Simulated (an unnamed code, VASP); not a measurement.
# One calculation of SiRu3, two programs

```
Ru Si
1.0
     0.00000    2.91608    2.91608
     2.91608    0.00000    2.91608
     2.91608    2.91608    0.00000
Ru Si
3 1
Direct
  0.75000 0.75000 0.75000
  0.25000 0.25000 0.25000
  0.50000 0.50000 0.50000
  0.00000 0.00000 0.00000
```

Alike in both runs: task relaxation of cell and atoms; functional PBEsol; k mesh 6 × 6 × 6; occupations gaussian, width 0.1 eV; no spin polarisation.

|  | VASP | unnamed code |
| --- | --- | --- |
| version | VASP 6.6.1 | unnamed code |
| potentials or method | VASP PAW PBE potentials, release 64 (Ru_pv, Si), cutoff 600 eV | scalar-relativistic, plane waves, PAW |
| valence electrons in the cell | 46 | 52 |

VASP gave:

- gap on the k mesh at the Fermi level, each at its own relaxed structure (eV): none
- relaxed volume (Å³/atom): 13.19
- relaxed length of the cell vector where the two differ most (Å): 4.210

Problem. Estimate the unnamed code's values.

Solution. gap on the k mesh at the Fermi level, each at its own relaxed structure (eV): none; relaxed volume (Å³/atom): 13.18; relaxed length of the cell vector where the two differ most (Å): 4.209.

VASP's potentials were made for PBE, not for PBEsol. A gap of «none» marks a metal or a gap that the smearing closes. VASP's potentials hold 46 valence electrons a cell and the unnamed code's 52, so a difference there can come from the potentials and not from the codes.

Time and hardware:

- unnamed code: 8.5 s of wall time on 1 thread of an Intel Xeon Platinum 8259CL (Skylake/Cascade Lake), started by `dft run input.yaml --threads 1 --pin off --max-ram 2560MiB --backend cpu --events-out ev --progress --plain --runs-dir out`.

Each run was timed once on a host shared with other jobs, which can slow it. The unnamed code's time covers its whole relaxation, of 5 steps. The unnamed code was a development build. These times show the scale of the cost.
